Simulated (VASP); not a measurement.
# SnTe (Fm-3m) in VASP: notebook, part 2 of 2

VASP 6.6.1.

### 3 Single point, PBE (31.98 Å³/atom)

This run uses another cell than the first one, of 31.98 Å³/atom.

Contents of INCAR:

```
PREC = Accurate ; ENCUT = 500
EDIFF = 1E-6 ; ISMEAR = 0
SIGMA = 0.01 ; LREAL = F
LASPH = T ; NELM = 120
ALGO = Normal ; ISIF = 2
LWAVE = F ; LCHARG = F
GGA = PE ; NBANDS = 17
GGA_COMPAT = F
```

Contents of KPOINTS:

```
regular mesh
0
Gamma
  10 10 10
```

Contents of POSCAR:

```
SnTe
1.0
    0.0000000000      3.1740960546      3.1740960546
    3.1740960546      0.0000000000      3.1740960546
    3.1740960546      3.1740960546      0.0000000000
Sn Te
1 1
Direct
    0.0000000000      0.0000000000      0.0000000000
    0.5000000000      0.5000000000      0.5000000000
```

Potentials or basis: VASP PAW PBE potentials, release 64 (Sn_d, Te).

Run with:

```bash
$ cat potpaw_PBE.64/Sn_d/POTCAR potpaw_PBE.64/Te/POTCAR > POTCAR
$ mpirun -np 1 vasp_std > vasp.out
```

OUTCAR:

```text
PREC = Accurate
   ENCUT = 500
   EDIFF = 1E-6
   ISMEAR = 0
   LREAL = F
   LASPH = T
   NELM = 120
   ISIF = 2
   GGA = PE

 ion  position               nearest neighbor table
   1  0.000  0.000  0.000-   2 3.17   2 3.17   2 3.17   2 3.17   2 3.17   2 3.17
   2  0.500  0.500  0.500-   1 3.17   1 3.17   1 3.17   1 3.17   1 3.17   1 3.17

  LATTYP: Found a face centered cubic cell.
 ALAT       =     6.3481921092

  Lattice vectors:

 A1 = (   0.0000000000,   3.1740960546,   3.1740960546)
 A2 = (   3.1740960546,   0.0000000000,   3.1740960546)
 A3 = (   3.1740960546,   3.1740960546,   0.0000000000)

Analysis of symmetry for initial positions (statically):
=====================================================================
 Subroutine PRICEL returns:
 Original cell was already a primitive cell.

 Routine SETGRP: Setting up the symmetry group for a
 face centered cubic supercell.

 Subroutine GETGRP returns: Found 48 space group operations
 (whereof 48 operations were pure point group operations)
 out of a pool of 48 trial point group operations.

The static configuration has the point symmetry O_h .

Analysis of symmetry for dynamics (positions and initial velocities):
=====================================================================
 Subroutine PRICEL returns:
 Original cell was already a primitive cell.

 Routine SETGRP: Setting up the symmetry group for a
 face centered cubic supercell.

 Subroutine GETGRP returns: Found 48 space group operations
 (whereof 48 operations were pure point group operations)
 out of a pool of 48 trial point group operations.

The dynamic configuration has the point symmetry O_h .

 Subroutine INISYM returns: Found 48 space group operations
 (whereof 48 operations are pure point group operations),
 and found     1 'primitive' translations

----------------------------------------------------------------------------------------

                                     Primitive cell

  volume of cell :      63.9573

  direct lattice vectors                    reciprocal lattice vectors
     0.000000000  3.174096055  3.174096055    -0.157525164  0.157525164  0.157525164
     3.174096055  0.000000000  3.174096055     0.157525164 -0.157525164  0.157525164
     3.174096055  3.174096055  0.000000000     0.157525164  0.157525164 -0.157525164

  length of vectors
     4.488849689  4.488849689  4.488849689     0.272841587  0.272841587  0.272841587

  position of ions in fractional coordinates (direct lattice)
     0.000000000  0.000000000  0.000000000
     0.500000000  0.500000000  0.500000000

  ion indices of the primitive-cell ions
   primitive index   ion index
                 1           1
                 2           2

----------------------------------------------------------------------------------------

 KPOINTS: regular mesh

Automatic generation of k-mesh.
 Grid dimensions read from file:
 generate k-points for:   10   10   10

 Generating k-lattice:

  Cartesian coordinates                     Fractional coordinates (reciprocal lattice)
    -0.015752516  0.015752516  0.015752516     0.100000000  0.000000000  0.000000000
     0.015752516 -0.015752516  0.015752516     0.000000000  0.100000000  0.000000000
     0.015752516  0.015752516 -0.015752516     0.000000000  0.000000000  0.100000000

  Length of vectors
     0.027284159  0.027284159  0.027284159

  Shift w.r.t. Gamma in fractional coordinates (k-lattice)
     0.000000000  0.000000000  0.000000000

 Subroutine IBZKPT returns following result:
 ===========================================

 Found     47 irreducible k-points:

 Following reciprocal coordinates:
            Coordinates               Weight
  0.000000  0.000000  0.000000      1.000000
  0.100000  0.000000  0.000000      8.000000
  0.200000  0.000000  0.000000      8.000000
  0.300000  0.000000  0.000000      8.000000
  0.400000  0.000000  0.000000      8.000000
  0.500000  0.000000  0.000000      4.000000
[... 16 lines left out ...]
  0.300000  0.300000  0.000000      6.000000
  0.400000  0.300000  0.000000     24.000000
 [... further k-points ...]
   k-points           NKPTS =     47   k-points in BZ     NKDIM =     47   number of bands    NBANDS=     17
   number of dos      NEDOS =    301   number of ions     NIONS =      2
   total plane-waves  NPLWV =  46656
   dimension x,y,z NGX =    36 NGY =   36 NGZ =   36
   dimension x,y,z NGXF=    72 NGYF=   72 NGZF=   72
   ions per type =               1   1
   NGX,Y,Z   is equivalent  to a cutoff of  13.33, 13.33, 13.33 a.u.
   NGXF,Y,Z  is equivalent  to a cutoff of  26.67, 26.67, 26.67 a.u.
 SYSTEM =  unknown system
   PREC   = accura    normal or accurate (medium, high low for compatibility)
   ISTART =      0    job   : 0-new  1-cont  2-samecut
   ICHARG =      2    charge: 1-file 2-atom 10-const
   ISPIN  =      1    spin polarized calculation?
   LNONCOLLINEAR =      F non collinear calculations
   LSORBIT =      F    spin-orbit coupling
   LASPH  =      T    aspherical Exc in radial PAW
   ENCUT  =  500.0 eV  36.75 Ry    6.06 a.u.   8.18  8.18  8.18*2*pi/ulx,y,z
   NELM   =    120;   NELMIN=  2; NELMDL= -5     # of ELM steps
   EDIFF  = 0.1E-05   stopping-criterion for ELM
   LREAL  =      F    real-space projection
   EDIFFG = 0.1E-04   stopping-criterion for IOM
   NSW    =      0    number of steps for IOM
   IBRION =     -1    ionic relax: 0-MD 1-quasi-New 2-CG
   NFREE  =      0    steps in history (QN), initial steepest desc. (CG)
   ISIF   =      2    stress and relaxation
   ISYM   =      2    0-nonsym 1-usesym 2-fastsym
   POTIM  = 0.5000    time-step for ionic-motion
   TEBEG  =    0.0;   TEEND  =   0.0 temperature during run
   PSTRESS=    0.0 pullay stress
   NELECT =      20.0000    total number of electrons
   NUPDOWN=      -1.0000    fix difference up-down
   EMIN   =  10.00;   EMAX   =-10.00  energy-range for DOS
   EFERMI =   0.00;   METHOD = LEGACY
   ISMEAR =     0;   SIGMA  =   0.01  broadening in eV -4-tet -1-fermi 0-gaus
   EFERMI_NEDOS =   21; number of points for ismear=-14 and -15
   IALGO  =     38    algorithm
   IMIX   =      4    mixing-type and parameters
     AMIX     =   0.40;   BMIX     =  1.00
     AMIX_MAG =   1.60;   BMIX_MAG =  1.00
  volume/ion in A,a.u.               =      31.98       215.80
  Fermi-wavevector in a.u.,A,eV,Ry     =   1.111189  2.099844 16.799684  1.234742
  Thomas-Fermi vector in A             =   2.247750
   LORBIT       =      0    0 simple, 1 ext, 2 COOP (PROOUT), +10 PAW based schemes
   GGA     = PE    functional components
   LHFCALC =     F    Hartree Fock is set to
   AEXX    =    0.0000 exact exchange contribution
   IVDW    =     0    specifies the selected vdW correction
   LEPSILON=     F    determine dielectric tensor
   LRPA    =     F    only Hartree local field effects (RPA)
 non-spin polarized calculation
 Gauss-broadening in eV      SIGMA  =   0.01
  energy-cutoff  :      500.00
  volume of cell :       63.96
 maximum number of plane-waves:      1639
 NGX is ok and might be reduce to    36

 number of electron      20.0000001 magnetization

 Free energy of the ion-electron system (eV)
  ---------------------------------------------------
  ext. energy  EPLUGINS =         0.00000000
  ---------------------------------------------------
  free energy    TOTEN  =        -7.55773143 eV

  energy without entropy =       -7.55772700  energy(sigma->0) =       -7.55772922

 E-fermi :   6.7258     XC(G=0):  -9.3957

 val. band max:        6.7105468379   @ k =   0.5000   0.0000   0.0000
 cond. band min:       6.7410296577   @ k =   0.5000   0.0000   0.0000
 fundamental gap:      0.0304828198
 Fermi energy:         6.7257882481

 k-point     1 :       0.0000    0.0000    0.0000
  band No.  band energies     occupation
      1     -15.2109      2.00000
      2     -15.2109      2.00000
      3     -15.2064      2.00000
      4     -15.2064      2.00000
      5     -15.2064      2.00000
      6      -5.9585      2.00000
[... 9 lines left out ...]
     16      11.4745      0.00000
     17      13.5234      0.00000
[... 441 lines left out ...]
 k-point    24 :       0.4000    0.3000    0.0000
  band No.  band energies     occupation
      1     -15.2222      2.00000
      2     -15.2085      2.00000
      3     -15.2082      2.00000
      4     -15.1990      2.00000
      5     -15.1987      2.00000
      6      -4.8197      2.00000
[... 9 lines left out ...]
     16      15.8583      0.00000
     17      16.2883      0.00000

 [... further k-points ...]

------------------------ aborting loop because EDIFF is reached ----------------------------------------

  FORCE on cell =-STRESS in cart. coord.  units (eV):
  Direction    XX          YY          ZZ          XY          YZ          ZX
  --------------------------------------------------------------------------------------
  -------------------------------------------------------------------------------------
  Total        0.4643024      0.4643024      0.4643024      0.0000000      0.0000000      0.0000000
  in kB       11.6311140     11.6311140     11.6311140      0.0000000      0.0000000      0.0000000
  external PRESSURE =      11.6311140 kB  Pullay stress =       0.0000000 kB

 VOLUME and BASIS-vectors are now :
 -----------------------------------------------------------------------------
  energy-cutoff  :      500.00
  volume of cell :       63.96
      direct lattice vectors                 reciprocal lattice vectors
     0.000000000  3.174096055  3.174096055    -0.157525164  0.157525164  0.157525164
     3.174096055  0.000000000  3.174096055     0.157525164 -0.157525164  0.157525164
     3.174096055  3.174096055  0.000000000     0.157525164  0.157525164 -0.157525164

 POSITION                                       TOTAL-FORCE (eV/Angst)
 -----------------------------------------------------------------------------------
      0.00000      0.00000      0.00000         0.000000      0.000000      0.000000
      3.17410      3.17410      3.17410         0.000000      0.000000     -0.000000
 -----------------------------------------------------------------------------------
    total drift:                               -0.000000      0.000000      0.000000

  FREE ENERGIE OF THE ION-ELECTRON SYSTEM (eV)
  ---------------------------------------------------
  free  energy   TOTEN  =        -7.5577314267 eV

  energy  without entropy=       -7.5577270044  energy(sigma->0) =       -7.55772922
```

stdout:

```text
POSCAR found type information on POSCAR SnTe
 POSCAR found :  2 types and       2 ions
 scaLAPACK will be used
 LDA part: xc-table for (Slater+PW92), standard interpolation
 POSCAR, INCAR and KPOINTS ok, starting setup
 FFT: planning ... GRIDC
 FFT: planning ... GRID_SOFT
 FFT: planning ... GRID
 WAVECAR not read
 entering main loop
```

Run time: 40 s. Hardware: 1 thread of Intel Xeon 8481C, shared host; peak memory 0.23 GiB.

Results:

* Free energy: -7.5577 eV
* Pressure: 1.2 GPa
* Band gap on the k mesh: 0.03 eV

Caveat: semilocal functionals underestimate gaps, and a narrow one can read as zero; spin-orbit coupling is left out, which moves the levels of the heavy elements.
